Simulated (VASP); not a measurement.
Write the native input for VASP 6.6.1 that does the following.

```yaml
Task: relaxation of the atoms
Functional: PBE
Potentials_or_basis: VASP PAW PBE potentials, release 64 (Mo_sv, Li_sv)
Cutoff: 520 eV
k_mesh: 2 × 2 × 2
Occupations: fermi-dirac, width 0.15 eV
Spin: no spin polarisation
Dipole_correction: no
Further_INCAR_settings: LREAL = Auto; ALGO = Normal; EDIFF = 1e-06; IBRION = 2; EDIFFG = -0.08; NSW = 45
```

The structure of LiMo16 (a cell with a defect) lies in POSCAR:

```
LiMo16
1.0
    6.3000000000      0.0000000000      0.0000000000
    0.0000000000      6.3000000000      0.0000000000
    0.0000000000      0.0000000000      6.3000000000
Mo Li
16 1
Direct
    0.0000000000      0.0000000000      0.0000000000
    0.5000000000      0.0000000000      0.0000000000
    0.0000000000      0.5000000000      0.0000000000
    0.0000000000      0.0000000000      0.5000000000
    0.2500000000      0.2500000000      0.2500000000
    0.5000000000      0.5000000000      0.0000000000
    0.5000000000      0.0000000000      0.5000000000
    0.7500000000      0.2500000000      0.2500000000
    0.0000000000      0.5000000000      0.5000000000
    0.2500000000      0.7500000000      0.2500000000
    0.2500000000      0.2500000000      0.7500000000
    0.5000000000      0.5000000000      0.5000000000
    0.7500000000      0.7500000000      0.2500000000
    0.7500000000      0.2500000000      0.7500000000
    0.2500000000      0.7500000000      0.7500000000
    0.7500000000      0.7500000000      0.7500000000
    0.7456910000      0.3745387000      0.0009933000
```

One way to write it, as run:

INCAR

```
SYSTEM = LiMo16
  PREC = Accurate
  ENCUT = 520
  EDIFF = 1E-6
  ISMEAR = -1
  SIGMA = 0.15
  LREAL = Auto
  LASPH = .TRUE.
  NELM = 60
  ALGO = Normal
  ISIF = 2
  LWAVE = .FALSE.
  LCHARG = .FALSE.
  GGA = PE
  IBRION = 2
  NSW = 45
  EDIFFG = -0.08
  KPAR = 2
```

KPOINTS

```
regular mesh
0
G
  2 2 2
  0 0 0
```

Potentials or basis: VASP PAW PBE potentials, release 64 (Mo_sv, Li_sv).

Command:

```bash
$ cat potpaw_PBE.64/Mo_sv/POTCAR potpaw_PBE.64/Li_sv/POTCAR > POTCAR
$ mpirun -np 4 vasp_std > vasp.out
```

Results of the run:

The energy gained by relaxing is 237.2 meV/atom and the ionic steps are 8. The largest force after relaxing is 0.065 eV/Å and the band gap on the k mesh is zero (an odd number of electrons rules out a gap without spin polarisation).

Caveat: the k points lie up to 0.50 Å⁻¹ apart, too coarse for converged energies and pressures of a metal; the relaxation stopped at a loose force limit of 0.08 eV/Å, so its end isn't a converged minimum.

Run time: 17 min on 4 MPI ranks on Intel(R) Xeon(R) Platinum 8259CL CPU @ 2.50GHz (Skylake/Cascade Lake), on a shared host, peak memory 0.3 GiB a rank.
